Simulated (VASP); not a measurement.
# AlN in VASP: further runs

Runs on AlN. Level: PBE. Tasks: single point.

All numbers are computed with VASP 6.6.1; they aren't measurements. Logs are shortened: lines on timing, memory, paths and dates and some standing lists are left out, and cuts for length are marked.

## (1) The cell of the first run

The typed cell holds 4 atoms: a = 3.130 Å, b = 3.130 Å, c = 5.017 Å, α = 90.00°, β = 90.00°, γ = 120.00°.

## (2) Single point, PBE

File INCAR:

```
SYSTEM = AlN
  PREC = Accurate
  ENCUT = 520
  EDIFF = 1E-6
  ISMEAR = -1
  SIGMA = 0.01
  LREAL = .FALSE.
  LASPH = .TRUE.
  NELM = 80
  ALGO = Normal
  ISIF = 2
  LWAVE = .FALSE.
  LCHARG = .FALSE.
  GGA = PE
  NBANDS = 16
```

File KPOINTS:

```
Automatic mesh
0
Gamma
  2 2 2
  0.25 0.25 0.25
```

File POSCAR:

```
AlN
1.0
    3.1297569546      0.0000000309      0.0000000000
   -1.5648785040      2.7104490149      0.0000000000
    0.0000000000      0.0000000000      5.0174032950
Al N
2 2
Direct
    0.6671048057      0.3329323772      0.5000247806
    0.3329323772      0.6671048057      0.0000247806
    0.6639230877      0.3360397294      0.8799752194
    0.3360397294      0.6639230877      0.3799752194
```

Potentials or basis: VASP PAW PBE potentials, release 64 (Al, N).

Run with:

```console
$ cat potpaw_PBE.64/Al/POTCAR potpaw_PBE.64/N/POTCAR > POTCAR
$ mpirun -np 1 vasp_std > vasp.out
```

OUTCAR:

```text
SYSTEM = AlN
   PREC = Accurate
   ENCUT = 520
   EDIFF = 1E-6
   ISMEAR = -1
   LREAL = .FALSE.
   LASPH = .TRUE.
   NELM = 80
   ISIF = 2
   GGA = PE

 ion  position               nearest neighbor table
   1  0.667  0.333  0.500-   4 1.89   3 1.91   4 1.91   4 1.91   2 3.09   2 3.09   2 3.09   2 3.09
                             2 3.09   2 3.09
   2  0.333  0.667  0.000-   3 1.89   4 1.91   3 1.91   3 1.91   1 3.09   1 3.09   1 3.09   1 3.09
                             1 3.09   1 3.09
   3  0.664  0.336  0.880-   2 1.89   1 1.91   2 1.91   2 1.91
   4  0.336  0.664  0.380-   1 1.89   2 1.91   1 1.91   1 1.91

  LATTYP: Found a hexagonal cell.
 ALAT       =     3.1297569546
 C/A-ratio  =     1.6031287310

  Lattice vectors:

 A1 = (   3.1297569546,   0.0000000309,   0.0000000000)
 A2 = (  -1.5648785040,   2.7104490149,   0.0000000000)
 A3 = (   0.0000000000,   0.0000000000,   5.0174032950)

Analysis of symmetry for initial positions (statically):
=====================================================================
 Subroutine PRICEL returns:
 Original cell was already a primitive cell.

 Routine SETGRP: Setting up the symmetry group for a
 hexagonal supercell.

 Subroutine GETGRP returns: Found  2 space group operations
 (whereof  1 operations were pure point group operations)
 out of a pool of 24 trial point group operations.

The static configuration has the point symmetry C_1 .
 The point group associated with its full space group is C_1h.

Analysis of symmetry for dynamics (positions and initial velocities):
=====================================================================
 Subroutine PRICEL returns:
 Original cell was already a primitive cell.

 Routine SETGRP: Setting up the symmetry group for a
 hexagonal supercell.

 Subroutine GETGRP returns: Found  2 space group operations
 (whereof  1 operations were pure point group operations)
 out of a pool of 24 trial point group operations.

The dynamic configuration has the point symmetry C_1 .
 The point group associated with its full space group is C_1h.

 Subroutine INISYM returns: Found  2 space group operations
 (whereof  1 operations are pure point group operations),
 and found     1 'primitive' translations

----------------------------------------------------------------------------------------

                                     Primitive cell

  volume of cell :      42.5629

  direct lattice vectors                    reciprocal lattice vectors
     3.129756955  0.000000031  0.000000000     0.319513626  0.184471282  0.000000000
    -1.564878504  2.710449015  0.000000000    -0.000000004  0.368942559  0.000000000
     0.000000000  0.000000000  5.017403295     0.000000000  0.000000000  0.199306283

  length of vectors
     3.129756955  3.129756955  5.017403295     0.368942559  0.368942559  0.199306283

  position of ions in fractional coordinates (direct lattice)
     0.667104806  0.332932377  0.500024781
     0.332932377  0.667104806  0.000024781
     0.663923088  0.336039729  0.879975219
     0.336039729  0.663923088  0.379975219

  ion indices of the primitive-cell ions
   primitive index   ion index
                 1           1
                 2           2
                 3           3
                 4           4

----------------------------------------------------------------------------------------

 KPOINTS: Automatic mesh

Automatic generation of k-mesh.
 Grid dimensions read from file:
 generate k-points for:    2    2    2

 Generating k-lattice:

  Cartesian coordinates                     Fractional coordinates (reciprocal lattice)
     0.159756813  0.092235641  0.000000000     0.500000000  0.000000000  0.000000000
    -0.000000002  0.184471279  0.000000000     0.000000000  0.500000000  0.000000000
     0.000000000  0.000000000  0.099653141     0.000000000  0.000000000  0.500000000

  Length of vectors
     0.184471279  0.184471279  0.099653141

  Shift w.r.t. Gamma in fractional coordinates (k-lattice)
     0.250000000  0.250000000  0.250000000

 Subroutine IBZKPT returns following result:
 ===========================================

 Found     28 irreducible k-points:

 Following reciprocal coordinates:
            Coordinates               Weight
  0.125000  0.125000  0.125000      2.000000
 -0.125000  0.250000  0.125000      4.000000
 -0.250000  0.125000  0.125000      4.000000
 -0.125000 -0.125000  0.125000      2.000000
 -0.375000  0.125000  0.125000      4.000000
 -0.125000 -0.250000  0.125000      4.000000
[... 16 lines left out ...]
  0.125000  0.250000 -0.375000      4.000000
 -0.250000  0.375000 -0.375000      4.000000
 [... further k-points ...]
   k-points           NKPTS =     28   k-points in BZ     NKDIM =     28   number of bands    NBANDS=     16
   number of dos      NEDOS =    301   number of ions     NIONS =      4
   total plane-waves  NPLWV =  23040
   dimension x,y,z NGX =    24 NGY =   24 NGZ =   40
   dimension x,y,z NGXF=    48 NGYF=   48 NGZF=   80
   ions per type =               2   2
   NGX,Y,Z   is equivalent  to a cutoff of  12.75, 12.75, 13.25 a.u.
   NGXF,Y,Z  is equivalent  to a cutoff of  25.50, 25.50, 26.51 a.u.
 SYSTEM =  AlN
   PREC   = accura    normal or accurate (medium, high low for compatibility)
   ISTART =      0    job   : 0-new  1-cont  2-samecut
   ICHARG =      2    charge: 1-file 2-atom 10-const
   ISPIN  =      1    spin polarized calculation?
   LNONCOLLINEAR =      F non collinear calculations
   LSORBIT =      F    spin-orbit coupling
   LASPH  =      T    aspherical Exc in radial PAW
   ENCUT  =  520.0 eV  38.22 Ry    6.18 a.u.   5.82  5.82  9.33*2*pi/ulx,y,z
   NELM   =     80;   NELMIN=  2; NELMDL= -5     # of ELM steps
   EDIFF  = 0.1E-05   stopping-criterion for ELM
   LREAL  =      F    real-space projection
   EDIFFG = 0.1E-04   stopping-criterion for IOM
   NSW    =      0    number of steps for IOM
   IBRION =     -1    ionic relax: 0-MD 1-quasi-New 2-CG
   NFREE  =      0    steps in history (QN), initial steepest desc. (CG)
   ISIF   =      2    stress and relaxation
   ISYM   =      2    0-nonsym 1-usesym 2-fastsym
   POTIM  = 0.5000    time-step for ionic-motion
   TEBEG  =    0.0;   TEEND  =   0.0 temperature during run
   PSTRESS=    0.0 pullay stress
   NELECT =      16.0000    total number of electrons
   NUPDOWN=      -1.0000    fix difference up-down
   EMIN   =  10.00;   EMAX   =-10.00  energy-range for DOS
   EFERMI =   0.00;   METHOD = LEGACY
   ISMEAR =    -1;   SIGMA  =   0.01  broadening in eV -4-tet -1-fermi 0-gaus
   EFERMI_NEDOS =   21; number of points for ismear=-14 and -15
   IALGO  =     38    algorithm
   IMIX   =      4    mixing-type and parameters
     AMIX     =   0.40;   BMIX     =  1.00
     AMIX_MAG =   1.60;   BMIX_MAG =  1.00
  volume/ion in A,a.u.               =      10.64        71.81
  Fermi-wavevector in a.u.,A,eV,Ry     =   1.181511  2.232733 18.993310  1.395969
  Thomas-Fermi vector in A             =   2.317783
   LORBIT       =      0    0 simple, 1 ext, 2 COOP (PROOUT), +10 PAW based schemes
   GGA     = PE    functional components
   LHFCALC =     F    Hartree Fock is set to
   AEXX    =    0.0000 exact exchange contribution
   IVDW    =     0    specifies the selected vdW correction
   LEPSILON=     F    determine dielectric tensor
   LRPA    =     F    only Hartree local field effects (RPA)
 non-spin polarized calculation
  energy-cutoff  :      520.00
  volume of cell :       42.56
 maximum number of plane-waves:      1150
   NGX = 11   NGY = 11   NGZ = 19

 number of electron      15.9999998 magnetization

 Free energy of the ion-electron system (eV)
  ---------------------------------------------------
  ext. energy  EPLUGINS =         0.00000000
  ---------------------------------------------------
  free energy    TOTEN  =       -30.16408305 eV

  energy without entropy =      -30.16408305  energy(sigma->0) =      -30.16408305

 E-fermi :   5.8051     XC(G=0): -10.8435

 val. band max:        5.5607905478   @ k =  -0.1250  -0.1250   0.1250
 cond. band min:      11.2966629249   @ k =   0.3750   0.2500   0.1250
 fundamental gap:      5.7358723771
 Fermi energy:         5.8050544712

 k-point     1 :       0.1250    0.1250    0.1250
  band No.  band energies     occupation
      1      -8.5433      2.00000
      2      -6.8847      2.00000
      3       0.8307      2.00000
      4       3.3830      2.00000
      5       3.4076      2.00000
      6       4.5961      2.00000
[... 8 lines left out ...]
     15      18.3643      0.00000
     16      19.3382      0.00000

 k-point     2 :      -0.1250    0.2500    0.1250
  band No.  band energies     occupation
      1      -8.5412      2.00000
      2      -6.8871      2.00000
      3       0.8315      2.00000
      4       3.3650      2.00000
      5       3.4051      2.00000
      6       4.6092      2.00000
[... 8 lines left out ...]
     15      18.1966      0.00000
     16      19.2522      0.00000

 k-point     3 :      -0.2500    0.1250    0.1250
  band No.  band energies     occupation
      1      -8.5412      2.00000
      2      -6.8871      2.00000
      3       0.8315      2.00000
      4       3.3650      2.00000
      5       3.4050      2.00000
      6       4.6092      2.00000
[... 8 lines left out ...]
     15      18.1964      0.00000
     16      19.2523      0.00000

 k-point     4 :      -0.1250   -0.1250    0.1250
  band No.  band energies     occupation
      1      -8.5433      2.00000
      2      -6.8847      2.00000
      3       0.8307      2.00000
      4       3.3829      2.00000
      5       3.4075      2.00000
      6       4.5961      2.00000
[... 8 lines left out ...]
     15      18.3640      0.00000
     16      19.3384      0.00000

 k-point     5 :      -0.3750    0.1250    0.1250
  band No.  band energies     occupation
      1      -7.9115      2.00000
      2      -6.6332      2.00000
      3       1.3249      2.00000
      4       2.0385      2.00000
      5       2.6399      2.00000
      6       3.8805      2.00000
[... 8 lines left out ...]
     15      18.0767      0.00000
     16      20.0858      0.00000

 k-point     6 :      -0.1250   -0.2500    0.1250
  band No.  band energies     occupation
      1      -7.9152      2.00000
      2      -6.6290      2.00000
      3       1.3300      2.00000
      4       2.0298      2.00000
      5       2.6448      2.00000
      6       3.8796      2.00000
[... 8 lines left out ...]
     15      18.1978      0.00000
     16      20.1634      0.00000
[... 267 lines left out ...]
 k-point    21 :       0.2500   -0.3750   -0.3750
  band No.  band energies     occupation
      1      -7.5737      2.00000
      2      -7.0512      2.00000
      3       1.2074      2.00000
      4       1.6725      2.00000
      5       3.6635      2.00000
      6       4.0613      2.00000
[... 8 lines left out ...]
     15      18.3821      0.00000
     16      19.4108      0.00000

 k-point    22 :       0.3750   -0.1250   -0.3750
  band No.  band energies     occupation
      1      -7.5760      2.00000
      2      -7.0503      2.00000
      3       1.2211      2.00000
      4       1.6927      2.00000
      5       3.6423      2.00000
      6       4.0504      2.00000
[... 8 lines left out ...]
     15      18.4470      0.00000
     16      19.4503      0.00000

 k-point    23 :       0.1250    0.2500   -0.3750
  band No.  band energies     occupation
      1      -7.5782      2.00000
      2      -7.0494      2.00000
      3       1.2379      2.00000
      4       1.7059      2.00000
      5       3.6268      2.00000
      6       4.0385      2.00000
[... 8 lines left out ...]
     15      18.2729      0.00000
     16      19.3577      0.00000

 k-point    24 :      -0.2500    0.3750   -0.3750
  band No.  band energies     occupation
      1      -7.5737      2.00000
      2      -7.0512      2.00000
      3       1.2075      2.00000
      4       1.6725      2.00000
      5       3.6636      2.00000
      6       4.0612      2.00000
[... 8 lines left out ...]
     15      18.3823      0.00000
     16      19.4105      0.00000

 [... further k-points ...]

------------------------ aborting loop because EDIFF is reached ----------------------------------------

  FORCE on cell =-STRESS in cart. coord.  units (eV):
  Direction    XX          YY          ZZ          XY          YZ          ZX
  --------------------------------------------------------------------------------------
  -------------------------------------------------------------------------------------
  Total       -0.4414100     -0.7009295      0.6595055     -0.2247505     -0.0009496     -0.0005482
  in kB      -16.6158242    -26.3848152     24.8255089     -8.4601941     -0.0357438     -0.0206368
  external PRESSURE =      -6.0583768 kB  Pullay stress =       0.0000000 kB

 VOLUME and BASIS-vectors are now :
 -----------------------------------------------------------------------------
  energy-cutoff  :      520.00
  volume of cell :       42.56
      direct lattice vectors                 reciprocal lattice vectors
     3.129756955  0.000000031  0.000000000     0.319513626  0.184471282  0.000000000
    -1.564878504  2.710449015  0.000000000    -0.000000004  0.368942559  0.000000000
     0.000000000  0.000000000  5.017403295     0.000000000  0.000000000  0.199306283

 POSITION                                       TOTAL-FORCE (eV/Angst)
 -----------------------------------------------------------------------------------
      1.56688      0.90240      2.50883         0.115571     -0.068528      0.010695
     -0.00194      1.80815      0.00012        -0.117133      0.065823      0.010695
      1.55206      0.91082      4.41519         0.179127     -0.101616     -0.010695
      0.01276      1.79953      1.90649        -0.177566      0.104321     -0.010695
 -----------------------------------------------------------------------------------
    total drift:                                0.000001      0.000001      0.000437

  FREE ENERGIE OF THE ION-ELECTRON SYSTEM (eV)
  ---------------------------------------------------
  free  energy   TOTEN  =       -30.1640830534 eV

  energy  without entropy=      -30.1640830534  energy(sigma->0) =      -30.16408305
```

Run time: 14 s. Hardware: 1 thread of Intel Xeon Platinum 8259CL at 2.50GHz (Skylake/Cascade Lake), shared host; peak memory 0.15 GiB.

What came out:

- Free energy: -30.1641 eV
- Pressure: -0.6 GPa
- Largest force: 0.206 eV/Å
- Band gap on the k mesh: 5.74 eV (least direct gap 6.33 eV)

Forces on the atoms (eV/Å):
```
Al   0.116 -0.069  0.011
Al  -0.117  0.066  0.011
N    0.179 -0.102 -0.011
N   -0.178  0.104 -0.011
```

Stress tensor (GPa, compression positive):
```
-1.66 -0.85  0.00
-0.85 -2.64  0.00
 0.00  0.00  2.48
```

Caveat: the k points lie up to 0.58 Å⁻¹ apart; a shifted mesh leaves out Γ, where band edges can lie. A k mesh can miss the band edges.

(Part 1 of 2 ends here.)
